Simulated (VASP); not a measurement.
# TaCl3F (P6_3/mmc) in VASP: further runs

Runs on TaCl3F. Level: PBE. Tasks: single point.

All numbers are computed with VASP 6.6.1; they aren't measurements. Logs are shortened: lines on timing, memory, paths and dates and some standing lists are left out, and cuts for length are marked.

## 1. The cell of the first run

It takes space group P6_3/mmc (No. 194, hexagonal). Conventional cell: a = 3.710 Å, b = 3.710 Å, c = 17.974 Å, α = 90.00°, β = 90.00°, γ = 120.00°. Within 3.4 Å of Ta (site symmetry -3m) lie 6 Cl at 2.54 Å. Cl (site symmetry 3m) has 3 Ta at 2.54 Å and 1 F at 3.12 Å and 3 Cl at 3.48 Å within 3.5 Å. Within 2.8 Å of Cl (site symmetry -6m2) lie 3 F at 2.14 Å. F (site symmetry -6m2) has 3 Cl at 2.14 Å within 2.8 Å.

The cell was built from a structure type or drawn by symmetry, and may not be a known phase.

## 2. Single point, PBE

File INCAR:

```
SYSTEM = TaCl3F
PREC = Accurate
ENCUT = 600
EDIFF = 1E-6
ISMEAR = 0
SIGMA = 0.15
LREAL = .FALSE.
LASPH = .TRUE.
NELM = 120
ALGO = Normal
ISIF = 2
LWAVE = .FALSE.
LCHARG = .FALSE.
GGA = PE
NBANDS = 50
GGA_COMPAT = .FALSE.
```

File KPOINTS:

```
regular mesh
0
G
  3 3 1
  0 0 0
```

File POSCAR:

```
TaCl3F
1.0
    3.7095275504     -0.0000000025      0.0000000000
   -1.8547637730      3.2125450960      0.0000000000
    0.0000000000      0.0000000000     17.9744899861
Ta Cl F
2 6 2
Direct
    0.0000000000      0.0000000000      0.0000000000
    0.0000000000      0.0000000000      0.5000000000
    0.6666666667      0.3333333333      0.9236876244
    0.3333333333      0.6666666667      0.4236876244
    0.3333333333      0.6666666667      0.0763123756
    0.6666666667      0.3333333333      0.5763123756
    0.0000000000      0.0000000000      0.7500000000
    0.0000000000      0.0000000000      0.2500000000
    0.3333333333      0.6666666667      0.2500000000
    0.6666666667      0.3333333333      0.7500000000
```

Potentials or basis: VASP PAW PBE potentials, release 64 (Ta_pv, Cl, F).

Started as:

```
$ cat potpaw_PBE.64/Ta_pv/POTCAR potpaw_PBE.64/Cl/POTCAR potpaw_PBE.64/F/POTCAR > POTCAR
$ mpirun -np 1 vasp_std > vasp.out
```

OUTCAR:

```text
SYSTEM = TaCl3F
   PREC = Accurate
   ENCUT = 600
   EDIFF = 1E-6
   ISMEAR = 0
   LREAL = .FALSE.
   LASPH = .TRUE.
   NELM = 120
   ISIF = 2
   GGA = PE

 ion  position               nearest neighbor table
   1  0.000  0.000  0.000-   3 2.54   5 2.54   3 2.54   5 2.54   3 2.54   5 2.54
   2  0.000  0.000  0.500-   4 2.54   6 2.54   6 2.54   4 2.54   6 2.54   4 2.54
   3  0.667  0.333  0.924-   1 2.54   1 2.54   1 2.54
   4  0.333  0.667  0.424-   2 2.54   2 2.54   2 2.54
   5  0.333  0.667  0.076-   1 2.54   1 2.54   1 2.54
   6  0.667  0.333  0.576-   2 2.54   2 2.54   2 2.54
   7  0.000  0.000  0.750-  10 2.14  10 2.14  10 2.14
   8  0.000  0.000  0.250-   9 2.14   9 2.14   9 2.14
   9  0.333  0.667  0.250-   8 2.14   8 2.14   8 2.14
  10  0.667  0.333  0.750-   7 2.14   7 2.14   7 2.14

  LATTYP: Found a hexagonal cell.
 ALAT       =     3.7095275504
 C/A-ratio  =     4.8454930559

  Lattice vectors:

 A1 = (   3.7095275504,  -0.0000000025,   0.0000000000)
 A2 = (  -1.8547637730,   3.2125450960,   0.0000000000)
 A3 = (   0.0000000000,   0.0000000000,  17.9744899861)

Analysis of symmetry for initial positions (statically):
=====================================================================
 Subroutine PRICEL returns:
 Original cell was already a primitive cell.

 Routine SETGRP: Setting up the symmetry group for a
 hexagonal supercell.

 Subroutine GETGRP returns: Found 24 space group operations
 (whereof 12 operations were pure point group operations)
 out of a pool of 24 trial point group operations.

The static configuration has the point symmetry D_3d.
 The point group associated with its full space group is D_6h.

Analysis of symmetry for dynamics (positions and initial velocities):
=====================================================================
 Subroutine PRICEL returns:
 Original cell was already a primitive cell.

 Routine SETGRP: Setting up the symmetry group for a
 hexagonal supercell.

 Subroutine GETGRP returns: Found 24 space group operations
 (whereof 12 operations were pure point group operations)
 out of a pool of 24 trial point group operations.

The dynamic configuration has the point symmetry D_3d.
 The point group associated with its full space group is D_6h.

[... 90 lines left out ...]
   ENCUT  =  600.0 eV  44.10 Ry    6.64 a.u.   7.41  7.41 35.90*2*pi/ulx,y,z
   NELM   =    120;   NELMIN=  2; NELMDL= -5     # of ELM steps
   EDIFF  = 0.1E-05   stopping-criterion for ELM
   LREAL  =      F    real-space projection
[... 7 lines left out ...]
   TEBEG  =    0.0;   TEEND  =   0.0 temperature during run
   PSTRESS=    0.0 pullay stress
   NELECT =      78.0000    total number of electrons
   NUPDOWN=      -1.0000    fix difference up-down
   EMIN   =  10.00;   EMAX   =-10.00  energy-range for DOS
   EFERMI =   0.00;   METHOD = LEGACY
   ISMEAR =     0;   SIGMA  =   0.15  broadening in eV -4-tet -1-fermi 0-gaus
   EFERMI_NEDOS =   21; number of points for ismear=-14 and -15
   IALGO  =     38    algorithm
   IMIX   =      4    mixing-type and parameters
     AMIX     =   0.40;   BMIX     =  1.00
     AMIX_MAG =   1.60;   BMIX_MAG =  1.00
  volume/ion in A,a.u.               =      21.42       144.55
  Fermi-wavevector in a.u.,A,eV,Ry     =   1.169046  2.209176 18.594651  1.366668
  Thomas-Fermi vector in A             =   2.305524
   LORBIT       =      0    0 simple, 1 ext, 2 COOP (PROOUT), +10 PAW based schemes
   GGA     = PE    functional components
   LHFCALC =     F    Hartree Fock is set to
   AEXX    =    0.0000 exact exchange contribution
   IVDW    =     0    specifies the selected vdW correction
   LEPSILON=     F    determine dielectric tensor
   LRPA    =     F    only Hartree local field effects (RPA)
 non-spin polarized calculation
 Gauss-broadening in eV      SIGMA  =   0.15
  energy-cutoff  :      600.00
  volume of cell :      214.20
 maximum number of plane-waves:      7217
 NGX is ok and might be reduce to    30
   NGX = 15   NGY = 15   NGZ = 71

 number of electron      77.9999998 magnetization

 Free energy of the ion-electron system (eV)
  ---------------------------------------------------
  ext. energy  EPLUGINS =         0.00000000
  ---------------------------------------------------
  free energy    TOTEN  =       -40.20513844 eV

  energy without entropy =      -40.09140951  energy(sigma->0) =      -40.14827397

 E-fermi :   3.4423     XC(G=0):  -9.0616

 val. band max:        3.2825691720   @ k =   0.0000   0.0000   0.0000
 cond. band min:       3.4958485010   @ k =   0.3333   0.3333   0.0000
 fundamental gap:      0.2132793289
 Fermi energy:         3.4422807319

 k-point     1 :       0.0000    0.0000    0.0000
  band No.  band energies     occupation
      1     -32.7531      2.00000
      2     -32.7531      2.00000
      3     -32.7531      2.00000
      4     -32.7531      2.00000
      5     -32.4809      2.00000
      6     -32.4809      2.00000
[... 148 lines left out ...]
     49       7.7817      0.00000
     50       7.7984      0.00000

------------------------ aborting loop because EDIFF is reached ----------------------------------------

  FORCE on cell =-STRESS in cart. coord.  units (eV):
  Direction    XX          YY          ZZ          XY          YZ          ZX
  --------------------------------------------------------------------------------------
  -------------------------------------------------------------------------------------
  Total        0.1089663      0.1089663      0.4598516      0.0000000      0.0000000      0.0000000
  in kB        0.8150387      0.8150387      3.4395680      0.0000000      0.0000000      0.0000000
  external PRESSURE =       1.6898818 kB  Pullay stress =       0.0000000 kB

 VOLUME and BASIS-vectors are now :
 -----------------------------------------------------------------------------
  energy-cutoff  :      600.00
  volume of cell :      214.20
      direct lattice vectors                 reciprocal lattice vectors
     3.709527550 -0.000000003  0.000000000     0.269576108  0.155639838  0.000000000
    -1.854763773  3.212545096  0.000000000     0.000000000  0.311279677  0.000000000
     0.000000000  0.000000000 17.974489986     0.000000000  0.000000000  0.055634402

 POSITION                                       TOTAL-FORCE (eV/Angst)
 -----------------------------------------------------------------------------------
      0.00000      0.00000      0.00000        -0.000000      0.000000     -0.000000
      0.00000      0.00000      8.98724        -0.000000      0.000000     -0.000000
      1.85476      1.07085     16.60281        -0.000000      0.000000     -0.002180
      0.00000      2.14170      7.61557        -0.000000     -0.000000     -0.002180
      0.00000      2.14170      1.37168        -0.000000      0.000000      0.002180
      1.85476      1.07085     10.35892         0.000000     -0.000000      0.002180
      0.00000      0.00000     13.48087         0.000000     -0.000000     -0.000000
      0.00000      0.00000      4.49362         0.000000      0.000000     -0.000000
      0.00000      2.14170      4.49362        -0.000000     -0.000000     -0.000000
      1.85476      1.07085     13.48087         0.000000      0.000000     -0.000000
 -----------------------------------------------------------------------------------
    total drift:                               -0.000000      0.000000      0.000000

  FREE ENERGIE OF THE ION-ELECTRON SYSTEM (eV)
  ---------------------------------------------------
  free  energy   TOTEN  =       -40.2051384407 eV

  energy  without entropy=      -40.0914095061  energy(sigma->0) =      -40.14827397
```

stdout:

```text
POSCAR found type information on POSCAR TaClF
 POSCAR found :  3 types and      10 ions
 scaLAPACK will be used
 LDA part: xc-table for (Slater+PW92), standard interpolation
 POSCAR, INCAR and KPOINTS ok, starting setup
 FFT: planning ... GRIDC
 FFT: planning ... GRID_SOFT
 FFT: planning ... GRID
 WAVECAR not read
 entering main loop
```

It took 63 s on 1 thread of AMD EPYC 9R45 (Zen 5), shared host; peak memory 0.33 GiB.

What came out:

```
Free energy            : -40.2051 eV
Pressure               : 0.2 GPa
Band gap on the k mesh : zero (bands 39 and 40 overlap by 0.94 eV)
```

Forces on the atoms (eV/Å):
```
Ta   0.000  0.000  0.000
Ta   0.000  0.000  0.000
Cl   0.000  0.000 -0.002
Cl   0.000  0.000 -0.002
Cl   0.000  0.000  0.002
Cl   0.000  0.000  0.002
Cl   0.000  0.000  0.000
Cl   0.000  0.000  0.000
F    0.000  0.000  0.000
F    0.000  0.000  0.000
```

Caveat: the k points lie up to 0.65 Å⁻¹ apart, too coarse for converged energies and pressures of a metal; spin-orbit coupling is left out, which moves the levels of the heavy elements; this functional lacks dispersion, which binds the layers, so the pressure and a relaxed spacing across them are unreliable.

## 3. Single point, PBE

File INCAR:

```
PREC = Accurate
ENCUT = 600
EDIFF = 1E-6
ISMEAR = 0
SIGMA = 0.15
LREAL = False
LASPH = True
NELM = 120
ALGO = Normal
ISIF = 2
LWAVE = False
LCHARG = False
GGA = PE
NBANDS = 50
GGA_COMPAT = False
```

File KPOINTS:

```
regular mesh
0
Gamma
  3 3 1
```

File POSCAR:

```
TaCl3F
1.0
    3.7167389335      0.0000000000      0.0000000000
   -1.8583694668      3.2187903357      0.0000000000
    0.0000000000      0.0000000000     17.8996855327
Ta Cl F
2 6 2
Direct
    0.0000000000      0.0000000000      0.5000000000
    0.0000000000      0.0000000000      0.0000000000
    0.0000000000      0.0000000000      0.7500000000
    0.0000000000      0.0000000000      0.2500000000
    0.6666666667      0.3333333333      0.0764559491
    0.6666666667      0.3333333333      0.4235440509
    0.3333333333      0.6666666667      0.9235440509
    0.3333333333      0.6666666667      0.5764559491
    0.6666666667      0.3333333333      0.2500000000
    0.3333333333      0.6666666667      0.7500000000
```

Potentials or basis: VASP PAW PBE potentials, release 64 (Ta_pv, Cl, F).

Started as:

```
$ cat potpaw_PBE.64/Ta_pv/POTCAR potpaw_PBE.64/Cl/POTCAR potpaw_PBE.64/F/POTCAR > POTCAR
$ mpirun -np 1 vasp_std > vasp.out
```

OUTCAR:

```text
PREC = Accurate
   ENCUT = 600
   EDIFF = 1E-6
   ISMEAR = 0
   LREAL = False
   LASPH = True
   NELM = 120
   ISIF = 2
   GGA = PE

 ion  position               nearest neighbor table
   1  0.000  0.000  0.500-   6 2.55   8 2.55   6 2.55   8 2.55   6 2.55   8 2.55
   2  0.000  0.000  0.000-   5 2.55   7 2.55   5 2.55   7 2.55   5 2.55   7 2.55
   3  0.000  0.000  0.750-  10 2.15  10 2.15  10 2.15
   4  0.000  0.000  0.250-   9 2.15   9 2.15   9 2.15
   5  0.667  0.333  0.076-   2 2.55   2 2.55   2 2.55
   6  0.667  0.333  0.424-   1 2.55   1 2.55   1 2.55
[... 359 lines left out ...]
  in kB       -1.0784118     -1.0784118      3.3667800      0.0000000      0.0000000      0.0000000
  external PRESSURE =       0.4033188 kB  Pullay stress =       0.0000000 kB

 VOLUME and BASIS-vectors are now :
 -----------------------------------------------------------------------------
  energy-cutoff  :      600.00
  volume of cell :      214.14
      direct lattice vectors                 reciprocal lattice vectors
     3.716738933  0.000000000  0.000000000     0.269053064  0.155337859  0.000000000
    -1.858369467  3.218790336  0.000000000     0.000000000  0.310675718  0.000000000
     0.000000000  0.000000000 17.899685533     0.000000000  0.000000000  0.055866903

 POSITION                                       TOTAL-FORCE (eV/Angst)
 -----------------------------------------------------------------------------------
      0.00000      0.00000      8.94984         0.000000     -0.000000      0.000000
      0.00000      0.00000      0.00000         0.000000     -0.000000      0.000000
      0.00000      0.00000     13.42476        -0.000000      0.000000      0.000000
      0.00000      0.00000      4.47492        -0.000000     -0.000000      0.000000
      1.85837      1.07293      1.36854         0.000000      0.000000     -0.014474
      1.85837      1.07293      7.58131         0.000000     -0.000000      0.014474
     -0.00000      2.14586     16.53115         0.000000     -0.000000      0.014474
     -0.00000      2.14586     10.31838        -0.000000      0.000000     -0.014474
      1.85837      1.07293      4.47492         0.000000     -0.000000     -0.000000
     -0.00000      2.14586     13.42476        -0.000000      0.000000      0.000000
 -----------------------------------------------------------------------------------
    total drift:                                0.000000     -0.000000      0.000000

  FREE ENERGIE OF THE ION-ELECTRON SYSTEM (eV)
  ---------------------------------------------------
  free  energy   TOTEN  =       -40.2031504997 eV

  energy  without entropy=      -40.0860117499  energy(sigma->0) =      -40.14458112
```

stdout:

```text
POSCAR found type information on POSCAR TaClF
 POSCAR found :  3 types and      10 ions
 scaLAPACK will be used
 LDA part: xc-table for (Slater+PW92), standard interpolation
 POSCAR, INCAR and KPOINTS ok, starting setup
 FFT: planning ... GRIDC
 FFT: planning ... GRID_SOFT
 FFT: planning ... GRID
 WAVECAR not read
 entering main loop
```

Wall time 58 s (1 thread of AMD EPYC 9R45 (Zen 5), shared host); peak memory 0.33 GiB.

What came out:

- Free energy: -40.2032 eV
- Pressure: 0.0 GPa
- Largest force: 0.014 eV/Å
- Band gap on the k mesh: zero (bands 39 and 40 overlap by 0.93 eV)

Forces in eV/Å, atoms in the order of the input:
```
Ta   0.000  0.000  0.000
Ta   0.000  0.000  0.000
Cl   0.000  0.000  0.000
Cl   0.000  0.000  0.000
Cl   0.000  0.000 -0.014
Cl   0.000  0.000  0.014
Cl   0.000  0.000  0.014
Cl   0.000  0.000 -0.014
F    0.000  0.000  0.000
F    0.000  0.000  0.000
```

Stress tensor (GPa, compression positive):
```
-0.11  0.00  0.00
 0.00 -0.11  0.00
 0.00  0.00  0.34
```

Caveat: the k points lie up to 0.65 Å⁻¹ apart, too coarse for converged energies and pressures of a metal; spin-orbit coupling is left out, which moves the levels of the heavy elements; this functional lacks dispersion, which binds the layers, so the pressure and a relaxed spacing across them are unreliable.
